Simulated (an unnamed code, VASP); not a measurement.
**One calculation of Ca, two programs**

```
Ca
1.0
     6.07014    0.00000    0.00000
    -3.03507    5.25690    0.00000
     0.00000    0.00000    3.60739
Ca
3
Direct
  0.00000 0.00000 0.00000
  0.33333 0.66667 0.50000
  0.66667 0.33333 0.50000
```

Alike in both runs: task single point; functional r2SCAN; k mesh 7 × 7 × 10; occupations fermi-dirac, width 0.1 eV; no spin polarisation.

```csv
,VASP,unnamed code
version,VASP 6.6.1,unnamed code
potentials or method,"VASP PAW PBE potentials, release 64 (Ca_sv)","plane waves (500 eV) with PAW, scalar-relativistic"
plane-wave cutoff (eV),550,500
valence electrons in the cell,30,30
```

```tsv
	VASP	unnamed code	unnamed code less VASP
pressure (GPa)	2.8	2.7	-0.09
traceless stress, the component that is largest in VASP (GPa)	-0.17	-0.17	+0.004
```

VASP's potentials were made for PBE, not for r2SCAN.

Run times:

- unnamed code: 21 s of wall time on 1 thread of an Intel Xeon Platinum 8259CL (Skylake/Cascade Lake), started by `dft run input.yaml --threads 1 --pin off --max-ram 3584MiB --backend cpu --events-out ev --progress --plain --runs-dir out`.

Each time is that of a single run on a shared host, so it is rough. A run may also have computed things that aren't shown. The unnamed code was a development build. These times show the scale of the cost.
